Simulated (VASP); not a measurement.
Input of a VASP 6.6.1 run:

File POSCAR:

```
Ta
1.0
    0.0000000000      2.1039695532      2.1039695532
    2.1039695532      0.0000000000      2.1039695532
    2.1039695532      2.1039695532      0.0000000000
Ta
1
Direct
    0.0000000000      0.0000000000      0.0000000000
```

File INCAR.step1:

```
  PREC = Accurate
  ENCUT = 520
  ISMEAR = 0
  SIGMA = 0.1
  LREAL = False
  LASPH = True
  NELM = 100
  NBANDS = 12
  GGA = PE
  ALGO = Normal
  EDIFF = 1E-4
  LWAVE = True
  LCHARG = False
```

The input INCAR.step2:

```
  PREC = Accurate
  ENCUT = 520
  EDIFF = 1E-6
  ISMEAR = 0
  SIGMA = 0.1
  LREAL = False
  LASPH = True
  NELM = 100
  ALGO = Normal
  ISIF = 2
  LWAVE = False
  LCHARG = True
  METAGGA = R2SCAN
  LMIXTAU = True
  LELF = True
  LVHAR = True
  NBANDS = 12
  ISTART = 1
```

File KPOINTS:

```
Automatic mesh
0
Gamma
  18 18 18
```

Potentials or basis: VASP PAW PBE potentials, release 64 (Ta_pv).

Command:

```bash
$ cat potpaw_PBE.64/Ta_pv/POTCAR > POTCAR
$ cp INCAR.step1 INCAR
$ mpirun -np 1 vasp_std > vasp.out
$ cp INCAR.step2 INCAR
$ mpirun -np 1 vasp_std > vasp.out
```

(1) What does it give for the band gap on the k mesh?

(2) Estimate the pressure.

Results:

(1) zero (an odd number of electrons rules out a gap without spin polarisation).

(2) 0.5 GPa.

Caveat: the PAW data sets were made with another functional, which shifts forces and pressure a little; spin-orbit coupling is left out, which moves the levels of the heavy elements.

The r2SCAN single point behind this took 86 s on one MPI rank of AMD EPYC 9R45 (Zen 5). The host was shared with other jobs.
